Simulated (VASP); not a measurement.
Write the native input for VASP 6.6.1 that does the following.

```yaml
Task: single point
Functional: PBE
Potentials_or_basis: VASP PAW PBE potentials, release 64 (Mg, S)
Cutoff: 600 eV
k_mesh: 6 × 6 × 4
Occupations: gaussian, width 0.02 eV
Spin: non-collinear spin, zero start, spin-orbit coupling
Starting_moments: "[[0.0, 0.0, 0.0], [0.0, 0.0, 0.0], [0.0, 0.0, 0.0], [0.0, 0.0, 0.0]] μB"
Dipole_correction: no
Further_INCAR_settings: ALGO = Normal; EDIFF = 1e-06; NBANDS = 30
```

The structure of MgS lies in POSCAR:

```
MgS
1.0
    3.6978439462      0.0000000000      0.0000000000
    0.0000000000      3.6978439462      0.0000000000
    0.0000000000      0.0000000000      5.2295410522
Mg S
2 2
Direct
    0.0000000000      0.0000000000      0.0000000000
    0.5000000000      0.5000000000      0.5000000000
    0.5000000000      0.5000000000      0.0000000000
    0.0000000000      0.0000000000      0.5000000000
```

The input as run:

INCAR

```
PREC     = Accurate       # precision mode
ENCUT    = 600            # plane-wave cutoff, eV
EDIFF    = 1E-6           # SCF threshold, eV
ISMEAR   = 0              # smearing method
SIGMA    = 0.02           # smearing width, eV
LREAL    = F              # projectors in reciprocal space
LASPH    = T              # aspherical terms in the spheres
NELM     = 200            # most SCF steps
ALGO     = Normal         # electronic algorithm
ISIF     = 2              # what is computed and relaxed
LWAVE    = F              # write WAVECAR
LCHARG   = T              # write CHGCAR
MAGMOM   = 0 0 0 0 0 0 0 0 0 0 0 0 # initial moments
LORBIT   = 11             # projections on sites
LSORBIT  = T              # spin-orbit coupling
GGA_COMPAT= F            
LORBMOM  = T            
GGA      = PE             # functional
LVHAR    = T            
NBANDS   = 30             # bands
```

KPOINTS

```
regular mesh
0
Gamma
  6 6 4
```

Potentials or basis: VASP PAW PBE potentials, release 64 (Mg, S).

Launch:

```console
$ cat potpaw_PBE.64/Mg/POTCAR potpaw_PBE.64/S/POTCAR > POTCAR
$ mpirun -np 1 vasp_ncl > vasp.out
```

It gave:

```yaml
Pressure: -0.3 GPa
Net_moment: 0.00 μB per cell
Valence_electrons_inside_the_program's_atomic_spheres: Mg 0.30; S 3.81
```

It took 3.2 min on 1 thread of Oxide Virtual Turin-like Processor, with other jobs on the host, peak memory 0.37 GiB.
